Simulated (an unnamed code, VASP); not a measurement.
# Two plane-wave programs on Cd2TeO3

INCAR

```
PREC = Accurate
ENCUT = 600
EDIFF = 1E-7
ISMEAR = 0
SIGMA = 0.1
LREAL = F
LASPH = T
NELM = 100
ALGO = Normal
ISIF = 3
LWAVE = F
LCHARG = F
GGA = PE
IBRION = 2
NSW = 90
EDIFFG = -0.04
```

KPOINTS

```
Automatic mesh
0
Gamma
  6 6 2
```

POSCAR

```
Cd2TeO3
1.0
    4.0583960100      0.0000000000      0.0000000000
   -2.0291980100      3.5146740500      0.0000000000
    0.0000000000      0.0000000000      8.0626260000
Cd Te O
2 1 3
Direct
    0.0000000000      0.0000000000      0.2450700000
    0.0000000000      0.0000000000      0.7549300000
    0.3333333300      0.6666666700      0.0000000000
    0.3333333300      0.6666666700      0.5000000000
    0.6666666700      0.3333333300      0.0000000000
    0.6666666700      0.3333333300      0.5000000000
```

Input for the unnamed code:

```yaml
crystal:
  lattice:
    - [4.05839601, 0.0, 0.0]
    - [-2.02919801, 3.51467405, 0.0]
    - [0.0, 0.0, 8.062626]
  atoms:
    - { symbol: Cd, position: [0.0, 0.0, 0.24507] }
    - { symbol: Cd, position: [0.0, 0.0, 0.75493] }
    - { symbol: Te, position: [0.33333333, 0.66666667, 0.0] }
    - { symbol: O, position: [0.33333333, 0.66666667, 0.5] }
    - { symbol: O, position: [0.66666667, 0.33333333, 0.0] }
    - { symbol: O, position: [0.66666667, 0.33333333, 0.5] }
basis:
  ecutwfc: 420
kpoints:
  mp_grid: { grid: [6, 6, 2] }
hamiltonian:
  xc: pbe
scf:
  occupations: { method: gaussian, width: 0.1 }
  lower_state_search: "off"
output:
  forces: true
  stress: true
  eigenvalues: true
relax:
  adjacent_minimum: "off"
  f_tol: 0.04
  max_steps: 70
  cell: { stress_tol: 0.4 }
```

Change from the starting cell: species swapped into the Eu2Ge3Au type (P-6m2, No. 187).

Alike in both runs: task relaxation of cell and atoms; functional PBE; k mesh 6 × 6 × 2; occupations gaussian, width 0.1 eV; no spin polarisation.

|  | VASP | unnamed code |
| --- | --- | --- |
| version | VASP 6.6.1 | unnamed code |
| potentials or method | VASP PAW PBE potentials, release 64 (Cd, Te, O) | scalar-relativistic, plane waves, PAW |
| plane-wave cutoff (eV) | 600 | 420 |
| valence electrons in the cell | 48 | 74 |

|  | VASP | unnamed code | unnamed code less VASP |
| --- | --- | --- | --- |
| gap on the k mesh at the Fermi level, each at its own relaxed structure (eV) | none | none | - |
| relaxed volume (Å³/atom) | 16.45 | 16.49 | +0.035 |
| relaxed length of the cell vector where the two differ most in proportion (Å) | 7.735 | 7.747 | +0.0114 |

A gap of «none» marks a metal or a gap that the smearing closes. VASP's potentials hold 48 valence electrons a cell and the unnamed code's 74, so a difference there can come from the potentials and not from the codes.

The k mesh is coarse, so the values compare programs but aren't converged. Spin-orbit coupling is off throughout.

Run times:

- unnamed code: 70 s of wall time on 1 thread of an Intel Xeon at 2.7 GHz, started by `dft run input.yaml --threads 1 --pin off --max-ram 2560MiB --backend cpu --events-out ev --progress --plain --runs-dir out`.

Each run was timed once on a shared host, so it is rough. The unnamed code's time covers its whole relaxation, of 10 steps. The unnamed code was a development build. These times show the scale of the cost.
